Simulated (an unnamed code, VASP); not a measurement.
# One calculation of LiCl, two programs

```xyz
4
Lattice="3.8937 0.0000 0.0000 -1.9469 3.3721 0.0000 0.0000 0.0000 6.2259" Properties=species:S:1:pos:R:3 pbc="T T T"
Li    1.9469    1.1240    5.4668
Li    0.0000    2.2481    2.3539
Cl    1.9469    1.1240    3.0938
Cl    0.0000    2.2481    6.2067
```

Alike in both runs: task single point; functional HSE06; k mesh 6 × 6 × 2; occupations gaussian, width 0.2 eV; no spin polarisation.

|  | VASP | unnamed code |
| --- | --- | --- |
| version | VASP 6.6.1 | unnamed code |
| potentials or method | VASP PAW PBE potentials, release 64 (Li_sv, Cl) | plane waves |
| plane-wave cutoff (eV) | 520 | 420 |
| valence electrons in the cell | 20 | 20 |

|  | VASP | unnamed code | unnamed code less VASP |
| --- | --- | --- | --- |
| gap on the k mesh at the Fermi level (eV) | 7.35 | 7.35 | 0.000 |

With one functional, cell and mesh, what is left measures potentials, basis and numerics. The unnamed code's warnings: stress exchange threshold loose, stress scf threshold loose.

The k mesh is coarse, so the values compare programs but aren't converged. Noted on VASP's run: the cutoff is under 1.25 times that of the potentials, so the pressure is a little rough.

Cost of the runs:

|  | VASP | unnamed code |
| --- | --- | --- |
| wall time | not given | 21 s |
| run on | 1 core | 4 threads |
| processor | Intel Xeon Platinum 8259CL (Skylake/Cascade Lake) | Arm Neoverse N1 |
| launch command | `mpirun -np 1 vasp_std > vasp.out` | `dft run input.yaml --threads 4 --pin off --max-ram 4608MiB --backend cpu --events-out ev --progress --plain --runs-dir out` |

Each run was timed once on a host shared with other jobs, which can slow it. A run may also have computed things that aren't shown. The unnamed code was a development build. These times show the scale of the cost.
